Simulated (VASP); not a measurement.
Wanted: the native input for a VASP 6.6.1 run.

```yaml
Task: single point
Functional: PBE
Potentials_or_basis: VASP PAW PBE potentials, release 64 (Na_pv, Au)
Cutoff: 500 eV
k_mesh: 4 × 4 × 2
Occupations: gaussian, width 0.1 eV
Spin: no spin polarisation
Dipole_correction: no
Further_INCAR_settings: ALGO = Normal; EDIFF = 1e-06; NBANDS = 26
```

The structure of NaAu lies in POSCAR:

```
NaAu
1.0
   -2.1350307349      3.6979817085      0.0000000000
    2.1350307349     -1.2326605695     -3.4915403007
   -6.4050922046     -3.6979817085      0.0000000000
Na Au
2 2
Direct
    0.2500000000      0.5000000000      0.7500000000
    0.7500000000      0.5000000000      0.2500000000
    0.5000000000      0.0000000000      0.5000000000
    0.0000000000      0.0000000000      0.0000000000
```

These files were run (other wordings do the same):

INCAR

```
SYSTEM = NaAu
ALGO     = Normal         ! electronic algorithm
EDIFF    = 1E-6           ! SCF threshold, eV
ENCUT    = 500            ! plane-wave cutoff, eV
GGA      = PE             ! functional
GGA_COMPAT= .False.      
ISIF     = 2              ! what is computed and relaxed
ISMEAR   = 0              ! smearing method
LASPH    = .True.         ! aspherical terms in the spheres
LCHARG   = .False.        ! write CHGCAR
LREAL    = .False.        ! projectors in reciprocal space
LWAVE    = .False.        ! write WAVECAR
NBANDS   = 26             ! bands
NELM     = 120            ! most SCF steps
PREC     = Accurate       ! precision mode
SIGMA    = 0.1            ! smearing width, eV
```

KPOINTS

```
k-points
0
Gamma
  4 4 2
  0 0 0
```

Potentials or basis: VASP PAW PBE potentials, release 64 (Na_pv, Au).

Launch:

```bash
$ cat potpaw_PBE.64/Na_pv/POTCAR potpaw_PBE.64/Au/POTCAR > POTCAR
$ mpirun -np 1 vasp_std > vasp.out
```

It gave:

```
Pressure               : 0.1 GPa
Band gap on the k mesh : 1.10 eV
```

Caveat: the k points lie up to 0.45 Å⁻¹ apart; spin-orbit coupling is left out, which moves the levels of the heavy elements.

Wall time 25 s on 1 thread of Intel Xeon 8481C, on a shared host, peak memory 0.23 GiB.
